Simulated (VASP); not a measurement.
# Ge in VASP: a series of runs, part 2 of 2

VASP 6.6.1. Earlier steps stand in the parts before.

**3. Single point, LDA**

This run uses another cell than the first one.

INCAR

```
SYSTEM = Ge
PREC     = Accurate       ! precision mode
ENCUT    = 410            ! plane-wave cutoff, eV
EDIFF    = 1E-6           ! SCF threshold, eV
ISMEAR   = 0              ! smearing method
SIGMA    = 0.1            ! smearing width, eV
LREAL    = .False.        ! projectors in reciprocal space
LASPH    = .True.         ! aspherical terms in the spheres
NELM     = 120            ! most SCF steps
ALGO     = Normal         ! electronic algorithm
ISIF     = 2              ! what is computed and relaxed
LWAVE    = .False.        ! write WAVECAR
LCHARG   = .False.        ! write CHGCAR
LDIPOL   = .True.       
IDIPOL   = 3            
DIPOL    = 0.5 0.5 0.500
GGA      = CA             ! functional
NBANDS   = 21             ! bands
GGA_COMPAT= .False.      
NELMDL   = -8
```

KPOINTS

```
regular mesh
0
Gamma
  12 12 1
  0 0 0
```

POSCAR

```
Ge
1.0
    4.0850000000      0.0000000000      0.0000000000
   -2.0425000000      3.5377137745      0.0000000000
    0.0000000000      0.0000000000     28.0000000000
Ge
2
Direct
    0.3333333333      0.6666666667      0.5153035714
    0.6666666667      0.3333333333      0.4846964286
```

Potentials or basis: VASP PAW LDA potentials, release 64 (Ge_d).

The run is started by

```bash
cat potpaw_LDA.64/Ge_d/POTCAR > POTCAR
mpirun -np 1 vasp_std > vasp.out
```

OUTCAR:

```text
SYSTEM = Ge
   PREC = Accurate
   ENCUT = 410
   EDIFF = 1E-6
   ISMEAR = 0
   LREAL = .False.
   LASPH = .True.
   NELM = 120
   ISIF = 2
   GGA = CA
   NELMDL = -8

 ion  position               nearest neighbor table
   1  0.333  0.667  0.515-   2 2.51   2 2.51   2 2.51
   2  0.667  0.333  0.485-   1 2.51   1 2.51   1 2.51

  LATTYP: Found a hexagonal cell.
 ALAT       =     4.0850000000
 C/A-ratio  =     6.8543451652

  Lattice vectors:

 A1 = (   4.0850000000,   0.0000000000,   0.0000000000)
 A2 = (  -2.0425000000,   3.5377137745,   0.0000000000)
 A3 = (   0.0000000000,   0.0000000000,  28.0000000000)

Analysis of symmetry for initial positions (statically):
=====================================================================
 Subroutine PRICEL returns:
 Original cell was already a primitive cell.

 Routine SETGRP: Setting up the symmetry group for a
 hexagonal supercell.

 Subroutine GETGRP returns: Found 12 space group operations
 (whereof 12 operations were pure point group operations)
 out of a pool of 24 trial point group operations.

The static configuration has the point symmetry D_3d.

Analysis of symmetry for dynamics (positions and initial velocities):
=====================================================================
 Subroutine PRICEL returns:
 Original cell was already a primitive cell.

 Routine SETGRP: Setting up the symmetry group for a
 hexagonal supercell.

 Subroutine GETGRP returns: Found 12 space group operations
 (whereof 12 operations were pure point group operations)
 out of a pool of 24 trial point group operations.

The dynamic configuration has the point symmetry D_3d.

 Subroutine INISYM returns: Found 12 space group operations
 (whereof 12 operations are pure point group operations),
 and found     1 'primitive' translations

----------------------------------------------------------------------------------------

                                     Primitive cell

  volume of cell :     404.6437

  direct lattice vectors                    reciprocal lattice vectors
     4.085000000  0.000000000  0.000000000     0.244798042  0.141334215  0.000000000
    -2.042500000  3.537713774  0.000000000     0.000000000  0.282668430  0.000000000
     0.000000000  0.000000000 28.000000000     0.000000000  0.000000000  0.035714286

  length of vectors
     4.085000000  4.085000000 28.000000000     0.282668430  0.282668430  0.035714286

  position of ions in fractional coordinates (direct lattice)
     0.333333333  0.666666667  0.515303571
     0.666666667  0.333333333  0.484696429

  ion indices of the primitive-cell ions
   primitive index   ion index
                 1           1
                 2           2

----------------------------------------------------------------------------------------

 KPOINTS: regular mesh

Automatic generation of k-mesh.
 Grid dimensions read from file:
 generate k-points for:   12   12    1

 Generating k-lattice:

  Cartesian coordinates                     Fractional coordinates (reciprocal lattice)
     0.020399837  0.011777851  0.000000000     0.083333333  0.000000000  0.000000000
     0.000000000  0.023555703  0.000000000     0.000000000  0.083333333  0.000000000
     0.000000000  0.000000000  0.035714286     0.000000000  0.000000000  1.000000000

  Length of vectors
     0.023555703  0.023555703  0.035714286

  Shift w.r.t. Gamma in fractional coordinates (k-lattice)
     0.000000000  0.000000000  0.000000000

 Subroutine IBZKPT returns following result:
 ===========================================

 Found     19 irreducible k-points:

 Following reciprocal coordinates:
            Coordinates               Weight
  0.000000  0.000000  0.000000      1.000000
  0.083333 -0.000000  0.000000      6.000000
  0.166667  0.000000  0.000000      6.000000
  0.250000 -0.000000  0.000000      6.000000
  0.333333 -0.000000  0.000000      6.000000
  0.416667 -0.000000  0.000000      6.000000
[... 11 lines left out ...]
  0.333333  0.250000  0.000000     12.000000
  0.333333  0.333333  0.000000      2.000000
   k-points           NKPTS =     19   k-points in BZ     NKDIM =     19   number of bands    NBANDS=     21
   number of dos      NEDOS =    301   number of ions     NIONS =      2
   total plane-waves  NPLWV = 150528
   dimension x,y,z NGX =    28 NGY =   28 NGZ =  192
   dimension x,y,z NGXF=    56 NGYF=   56 NGZF=  384
   ions per type =               2
   NGX,Y,Z   is equivalent  to a cutoff of  11.40, 11.40, 11.40 a.u.
   NGXF,Y,Z  is equivalent  to a cutoff of  22.79, 22.79, 22.80 a.u.
 SYSTEM =  Ge
   PREC   = accura    normal or accurate (medium, high low for compatibility)
   ISTART =      0    job   : 0-new  1-cont  2-samecut
   ICHARG =      2    charge: 1-file 2-atom 10-const
   ISPIN  =      1    spin polarized calculation?
   LNONCOLLINEAR =      F non collinear calculations
   LSORBIT =      F    spin-orbit coupling
   LASPH  =      T    aspherical Exc in radial PAW
   ENCUT  =  410.0 eV  30.13 Ry    5.49 a.u.   6.74  6.74 46.23*2*pi/ulx,y,z
   NELM   =    120;   NELMIN=  2; NELMDL= -8     # of ELM steps
   EDIFF  = 0.1E-05   stopping-criterion for ELM
   LREAL  =      F    real-space projection
   EDIFFG = 0.1E-04   stopping-criterion for IOM
   NSW    =      0    number of steps for IOM
   IBRION =     -1    ionic relax: 0-MD 1-quasi-New 2-CG
   NFREE  =      0    steps in history (QN), initial steepest desc. (CG)
   ISIF   =      2    stress and relaxation
   ISYM   =      2    0-nonsym 1-usesym 2-fastsym
   POTIM  = 0.5000    time-step for ionic-motion
   TEBEG  =    0.0;   TEEND  =   0.0 temperature during run
   PSTRESS=    0.0 pullay stress
   NELECT =      28.0000    total number of electrons
   NUPDOWN=      -1.0000    fix difference up-down
   EMIN   =  10.00;   EMAX   =-10.00  energy-range for DOS
   EFERMI =   0.00;   METHOD = LEGACY
   ISMEAR =     0;   SIGMA  =   0.10  broadening in eV -4-tet -1-fermi 0-gaus
   EFERMI_NEDOS =   21; number of points for ismear=-14 and -15
   IALGO  =     38    algorithm
   IMIX   =      4    mixing-type and parameters
     AMIX     =   0.40;   BMIX     =  1.00
     AMIX_MAG =   1.60;   BMIX_MAG =  1.00
  volume/ion in A,a.u.               =     202.32      1365.34
  Fermi-wavevector in a.u.,A,eV,Ry     =   0.672104  1.270093  6.146078  0.451724
  Thomas-Fermi vector in A             =   1.748124
   LORBIT       =      0    0 simple, 1 ext, 2 COOP (PROOUT), +10 PAW based schemes
   GGA     = CA    functional components
   LHFCALC =     F    Hartree Fock is set to
   AEXX    =    0.0000 exact exchange contribution
   IVDW    =     0    specifies the selected vdW correction
   LEPSILON=     F    determine dielectric tensor
   LRPA    =     F    only Hartree local field effects (RPA)
 non-spin polarized calculation
 Gauss-broadening in eV      SIGMA  =   0.10
  energy-cutoff  :      410.00
  volume of cell :      404.64
 maximum number of plane-waves:      7646
 NGX is ok and might be reduce to    28

 dipolmoment           0.000000      0.000000     -0.000000 electrons x Angstroem

 number of electron      28.0000019 magnetization

 dipolmoment           0.000000      0.000000      0.000000 electrons x Angstroem

 Free energy of the ion-electron system (eV)
  ---------------------------------------------------
  ext. energy  EPLUGINS =         0.00000000
  ---------------------------------------------------
  free energy    TOTEN  =        -8.95921914 eV

  energy without entropy =       -8.95702745  energy(sigma->0) =       -8.95812330

 E-fermi :  -3.7231     XC(G=0):  -1.7094

 val. band max:       -3.7782026088   @ k =   0.3333   0.3333   0.0000
 cond. band min:      -3.7209021126   @ k =   0.0000   0.0000   0.0000
 fundamental gap:      0.0573004962
 Fermi energy:        -3.7230999315

 k-point     1 :       0.0000    0.0000    0.0000
  band No.  band energies     occupation
      1     -28.1278      2.00000
      2     -28.1278      2.00000
      3     -28.0738      2.00000
      4     -28.0738      2.00000
      5     -28.0680      2.00000
      6     -28.0597      2.00000
[... 430 lines left out ...]
      5     -28.0065      2.00000
      6     -27.9841      2.00000
[... 13 lines left out ...]
     20       3.2800      0.00000
     21       3.3845      0.00000

------------------------ aborting loop because EDIFF is reached ----------------------------------------

 vacuum level on the upper side and lower side of the slab       (xc-potential included)        -0.006        -0.006

  FORCE on cell =-STRESS in cart. coord.  units (eV):
  Direction    XX          YY          ZZ          XY          YZ          ZX
  --------------------------------------------------------------------------------------
  -------------------------------------------------------------------------------------
  Total       -2.3981444     -2.3981444     -1.0257844     -0.0000000      0.0000000     -0.0000000
  in kB       -9.4953969     -9.4953969     -4.0615696     -0.0000000      0.0000000     -0.0000000
  external PRESSURE =      -7.6841211 kB  Pullay stress =       0.0000000 kB

 VOLUME and BASIS-vectors are now :
 -----------------------------------------------------------------------------
  energy-cutoff  :      410.00
  volume of cell :      404.64
      direct lattice vectors                 reciprocal lattice vectors
     4.085000000  0.000000000  0.000000000     0.244798042  0.141334215  0.000000000
    -2.042500000  3.537713774  0.000000000     0.000000000  0.282668430  0.000000000
     0.000000000  0.000000000 28.000000000     0.000000000  0.000000000  0.035714286

 POSITION                                       TOTAL-FORCE (eV/Angst)
 -----------------------------------------------------------------------------------
     -0.00000      2.35848     14.42850        -0.000000      0.000000     -1.068303
      2.04250      1.17924     13.57150         0.000000     -0.000000      1.068303
 -----------------------------------------------------------------------------------
    total drift:                                0.000000      0.000000      0.000000

  FREE ENERGIE OF THE ION-ELECTRON SYSTEM (eV)
  ---------------------------------------------------
  free  energy   TOTEN  =        -8.9592191428 eV

  energy  without entropy=       -8.9570274497  energy(sigma->0) =       -8.95812330

 vacuum level on the upper side and lower side of the slab         1.001         1.001
```

It took 4.6 min on 1 thread of Intel Xeon 8481C, shared host; peak memory 0.33 GiB.

Results:

```
Free energy            : -8.9592 eV
Largest force          : 1.068 eV/Å
Band gap on the k mesh : zero (bands 14 and 15 overlap by 0.06 eV)
```

Forces on the atoms (eV/Å):
```
Ge   0.000  0.000 -1.068
Ge   0.000  0.000  1.068
```

**4. Single point, LDA**

This run uses another cell than the first one.

INCAR

```
SYSTEM = Ge
ALGO     = Normal         ! electronic algorithm
DIPOL    = 0.5 0.5 0.500
EDIFF    = 1E-6           ! SCF threshold, eV
ENCUT    = 410            ! plane-wave cutoff, eV
GGA      = CA             ! functional
GGA_COMPAT= .False.      
IDIPOL   = 3            
ISIF     = 2              ! what is computed and relaxed
ISMEAR   = 0              ! smearing method
LASPH    = .True.         ! aspherical terms in the spheres
LCHARG   = .False.        ! write CHGCAR
LDIPOL   = .True.       
LREAL    = .False.        ! projectors in reciprocal space
LWAVE    = .False.        ! write WAVECAR
NBANDS   = 21             ! bands
NELM     = 120            ! most SCF steps
NELMDL   = -8           
PREC     = Accurate       ! precision mode
SIGMA    = 0.1            ! smearing width, eV
```

KPOINTS

```
k-points
0
Gamma
  12 12 1
  0 0 0
```

POSCAR

```
Ge
1.0
    4.0850000000      0.0000000000      0.0000000000
   -2.0425000000      3.5377137745      0.0000000000
    0.0000000000      0.0000000000     28.0000000000
Ge
2
Direct
    0.3333333333      0.6666666667      0.5178571429
    0.6666666667      0.3333333333      0.4821428571
```

The run is started by

```bash
cat potpaw_LDA.64/Ge_d/POTCAR > POTCAR
mpirun -np 1 vasp_std > vasp.out
```

Wall time 3.3 min (1 thread of Intel Xeon 8481C, shared host); peak memory 0.33 GiB.

It converged, with:

- Free energy: -8.7624 eV
- Largest force: 1.633 eV/Å
- Band gap on the k mesh: zero (bands 14 and 15 overlap by 0.50 eV)

Forces on the atoms (eV/Å):
```
Ge   0.000  0.000 -1.633
Ge   0.000  0.000  1.633
```

Levels at points of the mesh, in eV from the Fermi level:
```csv
k point,band 10,band 11,band 12,band 13,band 14,band 15,band 16,band 17,band 18,band 19
"(0.00, 0.00, 0.00)",-24.29,-10.63,-4.29,0.14,0.14,1.02,1.44,3.88,3.88,4.28
"(0.50, 0.00, 0.00)",-24.26,-8.73,-7.01,-1.52,-1.31,0.20,2.01,4.60,5.84,6.06
```

**5. Single point, LDA**

This run uses another cell than the first one.

INCAR

```
SYSTEM = Ge
PREC     = Accurate       ! precision mode
ENCUT    = 410            ! plane-wave cutoff, eV
EDIFF    = 1E-6           ! SCF threshold, eV
ISMEAR   = 0              ! smearing method
SIGMA    = 0.1            ! smearing width, eV
LREAL    = .False.        ! projectors in reciprocal space
LASPH    = .True.         ! aspherical terms in the spheres
NELM     = 120            ! most SCF steps
ALGO     = Normal         ! electronic algorithm
ISIF     = 2              ! what is computed and relaxed
LWAVE    = .False.        ! write WAVECAR
LCHARG   = .False.        ! write CHGCAR
LDIPOL   = .True.       
IDIPOL   = 3            
DIPOL    = 0.5 0.5 0.500
GGA      = CA             ! functional
NBANDS   = 21             ! bands
GGA_COMPAT= .False.      
NELMDL   = -8
```

KPOINTS

```
regular mesh
0
Gamma
  12 12 1
  0 0 0
```

POSCAR

```
Ge
1.0
    3.8950000000      0.0000000000      0.0000000000
   -1.9475000000      3.3731689477      0.0000000000
    0.0000000000      0.0000000000     28.0000000000
Ge
2
Direct
    0.3333333333      0.6666666667      0.5076607143
    0.6666666667      0.3333333333      0.4923392857
```

The run is started by

```bash
cat potpaw_LDA.64/Ge_d/POTCAR > POTCAR
mpirun -np 1 vasp_std > vasp.out
```

It took 2.6 min on 1 thread of Intel Xeon 8481C, shared host; peak memory 0.32 GiB.

It converged, with:

| Item | Value |
| --- | --- |
| Free energy | -9.0597 eV |
| Largest force | 0.576 eV/Å |
| Band gap on the k mesh | zero (filled and empty bands touch) |

Forces in eV/Å, atoms in the order of the input:
```
Ge   0.000  0.000  0.576
Ge   0.000  0.000 -0.576
```

Levels at points of the mesh, in eV from the Fermi level:
| k point | band 11 | band 12 | band 13 | band 14 | band 15 | band 16 | band 17 | band 18 |
| --- | --- | --- | --- | --- | --- | --- | --- | --- |
| (0.00, 0.00, 0.00) | -12.39 | -3.49 | -1.03 | -1.03 | 0.39 | 2.68 | 3.75 | 3.75 |
| (0.50, 0.00, 0.00) | -10.11 | -8.20 | -2.79 | -1.17 | 0.76 | 1.12 | 5.84 | 6.47 |

**6. Single point, LDA**

INCAR

```
SYSTEM = Ge
ALGO     = Normal         ! electronic algorithm
DIPOL    = 0.5 0.5 0.500
EDIFF    = 1E-6           ! SCF threshold, eV
ENCUT    = 410            ! plane-wave cutoff, eV
GGA_COMPAT= .False.      
IDIPOL   = 3            
ISIF     = 2              ! what is computed and relaxed
ISMEAR   = 0              ! smearing method
LASPH    = .True.         ! aspherical terms in the spheres
LCHARG   = .True.         ! write CHGCAR
LDIPOL   = .True.       
LELF     = .True.         ! ELF
LREAL    = .False.        ! projectors in reciprocal space
LVACPOTAV= .True.       
LVHAR    = .True.       
LWAVE    = .False.        ! write WAVECAR
NBANDS   = 21             ! bands
NELM     = 120            ! most SCF steps
NELMDL   = -8           
PREC     = Accurate       ! precision mode
SIGMA    = 0.1            ! smearing width, eV
```

KPOINTS

```
k-points
0
Gamma
  12 12 1
  0 0 0
```

POSCAR

```
Ge
1.0
    3.8310000000      0.0000000000      0.0000000000
   -1.9155000000      3.3177433219      0.0000000000
    0.0000000000      0.0000000000     28.0000000000
Ge
2
Direct
    0.3333333333      0.6666666667      0.5153035714
    0.6666666667      0.3333333333      0.4846964286
```

Potentials or basis: VASP PAW LDA potentials, release 64 (Ge_d).

The run is started by

```bash
cat potpaw_LDA.64/Ge_d/POTCAR > POTCAR
mpirun -np 1 vasp_std > vasp.out
```

It took 4.3 min on 1 thread of Intel Xeon 8481C, shared host; peak memory 0.32 GiB.

It converged, with:

```yaml
Free_energy: -9.0425 eV
Largest_force: 0.670 eV/Å
Band_gap_on_the_k_mesh: zero (bands 14 and 15 overlap by 0.43 eV)
```

Forces in eV/Å, atoms in the order of the input:
```
Ge   0.000  0.000 -0.670
Ge   0.000  0.000  0.670
```

Levels at points of the mesh, in eV from the Fermi level:
| k point | band 10 | band 11 | band 12 | band 13 | band 14 | band 15 | band 16 | band 17 | band 18 | band 19 |
| --- | --- | --- | --- | --- | --- | --- | --- | --- | --- | --- |
| (0.00, 0.00, 0.00) | -24.26 | -11.79 | -4.18 | 0.09 | 0.09 | 1.54 | 1.83 | 4.15 | 4.32 | 4.32 |
| (0.50, 0.00, 0.00) | -24.22 | -9.42 | -7.52 | -1.74 | -1.60 | 0.25 | 2.08 | 4.99 | 6.22 | 6.87 |

**7. Overview**

| cell | gap on the mesh (eV) | largest force (eV/Å) |
| --- | --- | --- |
| a = 3.831, b = 3.831, c = 28.000 Å, angles 90.0, 90.0, 120.0°, 2 atoms, atomic positions A | none | 0.39 |
| a = 4.085, b = 4.085, c = 28.000 Å, angles 90.0, 90.0, 120.0°, 2 atoms, atomic positions B | none | 1.07 |
| a = 4.085, b = 4.085, c = 28.000 Å, angles 90.0, 90.0, 120.0°, 2 atoms, atomic positions C | none | 1.63 |
| a = 3.895, b = 3.895, c = 28.000 Å, angles 90.0, 90.0, 120.0°, 2 atoms, atomic positions D | none | 0.58 |
| a = 3.831, b = 3.831, c = 28.000 Å, angles 90.0, 90.0, 120.0°, 2 atoms, atomic positions B | none | 0.67 |

Alike in all rows: task single point; level LDA; potentials or basis VASP PAW LDA potentials, release 64 (Ge_d); no spin polarisation; k mesh 12 × 12 × 1; cutoff (eV) 410; smearing gaussian 0.1 eV.

Total energies depend on the potentials used, so only differences within one code and one set of settings carry meaning.

The gap in the log of VASP goes by the Fermi energy; the results here count the filled bands.